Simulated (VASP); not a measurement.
# SiC (F-43m) in VASP: further runs, part 2 of 2

VASP 6.6.1.

## Step 3: Single point, PBEsol (10.65 Å³/atom)

This run uses another cell than the first one, of 10.65 Å³/atom.

Input file INCAR:

```
ALGO     = Normal         # electronic algorithm
EDIFF    = 1E-6           # SCF threshold, eV
ENCUT    = 600            # plane-wave cutoff, eV
GGA      = PS             # functional
GGA_COMPAT= F            
ISIF     = 2              # what is computed and relaxed
ISMEAR   = 0              # smearing method
LASPH    = T              # aspherical terms in the spheres
LCHARG   = T              # write CHGCAR
LELF     = T              # ELF
LREAL    = F              # projectors in reciprocal space
LVHAR    = T            
LWAVE    = F              # write WAVECAR
NBANDS   = 11             # bands
NELM     = 120            # most SCF steps
PREC     = Accurate       # precision mode
SIGMA    = 0.02           # smearing width, eV
```

Input file KPOINTS:

```
k-points
0
Gamma
  10 10 10
```

Input file POSCAR:

```
SiC
1.0
    0.0000000000      2.1999902527      2.1999902527
    2.1999902527      0.0000000000      2.1999902527
    2.1999902527      2.1999902527      0.0000000000
Si C
1 1
Direct
    0.0000000000      0.0000000000      0.0000000000
    0.2500000000      0.2500000000      0.2500000000
```

Potentials or basis: VASP PAW PBE potentials, release 64 (Si, C).

The run is started by

```bash
$ cat potpaw_PBE.64/Si/POTCAR potpaw_PBE.64/C/POTCAR > POTCAR
$ mpirun -np 1 vasp_std > vasp.out
```

OUTCAR:

```text
EDIFF = 1E-6
   ENCUT = 600
   GGA = PS
   ISIF = 2
   ISMEAR = 0
   LASPH = T
   LREAL = F
   NELM = 120
   PREC = Accurate

 ion  position               nearest neighbor table
   1  0.000  0.000  0.000-   2 1.91   2 1.91   2 1.91   2 1.91
   2  0.250  0.250  0.250-   1 1.91   1 1.91   1 1.91   1 1.91

  LATTYP: Found a face centered cubic cell.
 ALAT       =     4.3999805054

  Lattice vectors:

 A1 = (   0.0000000000,   2.1999902527,   2.1999902527)
 A2 = (   2.1999902527,   0.0000000000,   2.1999902527)
 A3 = (   2.1999902527,   2.1999902527,   0.0000000000)

Analysis of symmetry for initial positions (statically):
=====================================================================
 Subroutine PRICEL returns:
 Original cell was already a primitive cell.

 Routine SETGRP: Setting up the symmetry group for a
 face centered cubic supercell.

 Subroutine GETGRP returns: Found 24 space group operations
 (whereof 24 operations were pure point group operations)
 out of a pool of 48 trial point group operations.

The static configuration has the point symmetry T_d .

Analysis of symmetry for dynamics (positions and initial velocities):
=====================================================================
 Subroutine PRICEL returns:
 Original cell was already a primitive cell.

 Routine SETGRP: Setting up the symmetry group for a
 face centered cubic supercell.

 Subroutine GETGRP returns: Found 24 space group operations
 (whereof 24 operations were pure point group operations)
 out of a pool of 48 trial point group operations.

The dynamic configuration has the point symmetry T_d .

 Subroutine INISYM returns: Found 24 space group operations
 (whereof 24 operations are pure point group operations),
 and found     1 'primitive' translations

----------------------------------------------------------------------------------------

                                     Primitive cell

[... 117 lines left out ...]
   AEXX    =    0.0000 exact exchange contribution
   IVDW    =     0    specifies the selected vdW correction
   LEPSILON=     F    determine dielectric tensor
   LRPA    =     F    only Hartree local field effects (RPA)
 non-spin polarized calculation
 Gauss-broadening in eV      SIGMA  =   0.02
  energy-cutoff  :      600.00
  volume of cell :       21.30
 maximum number of plane-waves:       728
 NGX is ok and might be reduce to    28

 number of electron       8.0000000 magnetization

 Free energy of the ion-electron system (eV)
  ---------------------------------------------------
  ext. energy  EPLUGINS =         0.00000000
  ---------------------------------------------------
  free energy    TOTEN  =       -15.90517767 eV

  energy without entropy =      -15.90517767  energy(sigma->0) =      -15.90517767

 E-fermi :   7.8676     XC(G=0): -11.3815

 val. band max:        7.7361342381   @ k =   0.0000   0.0000   0.0000
 cond. band min:       8.9958600210   @ k =   0.5000   0.5000   0.0000
 fundamental gap:      1.2597257829
 Fermi energy:         7.8675800191

 k-point     1 :       0.0000    0.0000    0.0000
  band No.  band energies     occupation
      1      -7.4633      2.00000
      2       7.7361      2.00000
      3       7.7361      2.00000
      4       7.7361      2.00000
      5      13.5898      0.00000
      6      14.7843      0.00000
      7      14.7843      0.00000
      8      14.7843      0.00000
      9      22.0264      0.00000
     10      22.0264      0.00000
     11      23.5590      0.00000
[... 309 lines left out ...]
 k-point    24 :       0.4000    0.3000    0.0000
  band No.  band energies     occupation
      1      -4.3792      2.00000
      2       2.1819      2.00000
      3       4.6099      2.00000
      4       5.1353      2.00000
      5      10.4709      0.00000
      6      13.1308      0.00000
      7      18.9843      0.00000
      8      19.3298      0.00000
      9      21.0798      0.00000
     10      25.4878      0.00000
     11      28.4597      0.00000

 [... further k-points ...]

------------------------ aborting loop because EDIFF is reached ----------------------------------------

  FORCE on cell =-STRESS in cart. coord.  units (eV):
  Direction    XX          YY          ZZ          XY          YZ          ZX
  --------------------------------------------------------------------------------------
  -------------------------------------------------------------------------------------
  Total       -0.7949269     -0.7949269     -0.7949269      0.0000000      0.0000000      0.0000000
  in kB      -59.8061066    -59.8061066    -59.8061066      0.0000000      0.0000000      0.0000000
  external PRESSURE =     -59.8061066 kB  Pullay stress =       0.0000000 kB

 VOLUME and BASIS-vectors are now :
 -----------------------------------------------------------------------------
  energy-cutoff  :      600.00
  volume of cell :       21.30
      direct lattice vectors                 reciprocal lattice vectors
     0.000000000  2.199990253  2.199990253    -0.227273734  0.227273734  0.227273734
     2.199990253  0.000000000  2.199990253     0.227273734 -0.227273734  0.227273734
     2.199990253  2.199990253  0.000000000     0.227273734  0.227273734 -0.227273734

 POSITION                                       TOTAL-FORCE (eV/Angst)
 -----------------------------------------------------------------------------------
      0.00000      0.00000      0.00000         0.000000      0.000000      0.000000
      1.10000      1.10000      1.10000        -0.000000     -0.000000     -0.000000
 -----------------------------------------------------------------------------------
    total drift:                               -0.000000     -0.000000     -0.000000

  FREE ENERGIE OF THE ION-ELECTRON SYSTEM (eV)
  ---------------------------------------------------
  free  energy   TOTEN  =       -15.9051776699 eV

  energy  without entropy=      -15.9051776699  energy(sigma->0) =      -15.90517767
```

Wall time 14 s (1 thread of Intel Xeon Platinum 8259CL at 2.50GHz (Skylake/Cascade Lake), shared host); peak memory 0.15 GiB.

What came out:

| Property | Result |
| --- | --- |
| Free energy | -15.9052 eV |
| Pressure | -6.0 GPa |
| Band gap on the k mesh | 1.26 eV (least direct gap 4.41 eV) |

Caveat: the cell stands under tension; the PAW data sets were made with another functional, which shifts forces and pressure a little.
